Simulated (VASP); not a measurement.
## SmF: relaxation of cell and atoms with PBE

SmF:

```
CELL_PARAMETERS angstrom
0.00000 2.69631 2.69631
2.69631 0.00000 2.69631
2.69631 2.69631 0.00000
ATOMIC_POSITIONS crystal
Sm 0.00000 0.00000 0.00000
F 0.50000 0.50000 0.50000
```

The cell was generated, and may not be a known phase.

```yaml
Program: VASP 6.6.1
Task: relaxation of cell and atoms
Functional: PBE
Potentials_or_basis: VASP PAW PBE potentials, release 64 (Sm_3, F), 4f in core
Cutoff: 600 eV
k_mesh: 18 × 18 × 18
Occupations: gaussian, width 0.1 eV
Spin: no spin polarisation
Dipole_correction: no
Further_INCAR_settings: ALGO = Normal; EDIFF = 1e-07; IBRION = 2; EDIFFG = -0.01; NSW = 100; ISIF = 3
```

```yaml
Relaxed_volume: 17.82 Å³/atom
Relaxed_cell: a = 3.694 Å, b = 3.694 Å, c = 3.694 Å, α = 60.00°, β = 60.00°, γ = 60.00°
Space_group_after_relaxing_to_0.1_Å: Fm-3m (No. 225)
Energy_gained_by_relaxing: 28.5 meV/atom
Ionic_steps: 3
Pressure_after_relaxing: 0.0 GPa
Band_gap_on_the_k_mesh: zero (bands 9 and 10 overlap by 1.08 eV)
```

Step by step:
```
step  energy change (eV)  largest force (eV/Å)  pressure (GPa)  volume (Å³)
   1              0.0000                0.0000           -4.68        39.20
   2             -0.0561                0.0000           -0.69        36.04
   3             -0.0570                0.0000            0.00        35.64
```

Final structure:
```
Sm F
1.0
     0.00000    2.61191    2.61191
     2.61191    0.00000    2.61191
     2.61191    2.61191    0.00000
Sm F
1 1
Direct
  0.00000 0.00000 0.00000
  0.50000 0.50000 0.50000
```

Levels at points of the mesh, in eV from the Fermi level:
| k point | band 6 | band 7 | band 8 | band 9 | band 10 | band 11 | band 12 | band 13 |
| --- | --- | --- | --- | --- | --- | --- | --- | --- |
| (0.00, 0.00, 0.00) | -7.43 | -7.43 | -7.43 | -2.35 | 0.57 | 0.57 | 0.57 | 2.57 |
| (0.50, 0.00, 0.00) | -8.62 | -8.11 | -8.11 | -0.29 | 2.44 | 2.44 | 3.17 | 5.33 |
| (0.50, 0.50, 0.00) | -7.54 | -7.44 | -7.44 | -2.14 | 0.93 | 4.26 | 4.26 | 5.05 |

It took 3.5 min on 1 thread of Intel(R) Xeon(R) Platinum 8259CL CPU @ 2.50GHz (Skylake/Cascade Lake) (shared host), peak memory 0.29 GiB.

Caveat: spin-orbit coupling is left out, which moves the levels of the heavy elements; the 4f electrons are frozen in the core, so they carry no moment and show no levels; the run has no spin polarisation. Spin polarisation is off, so any magnetic state and its effect on volume and gap are missing.
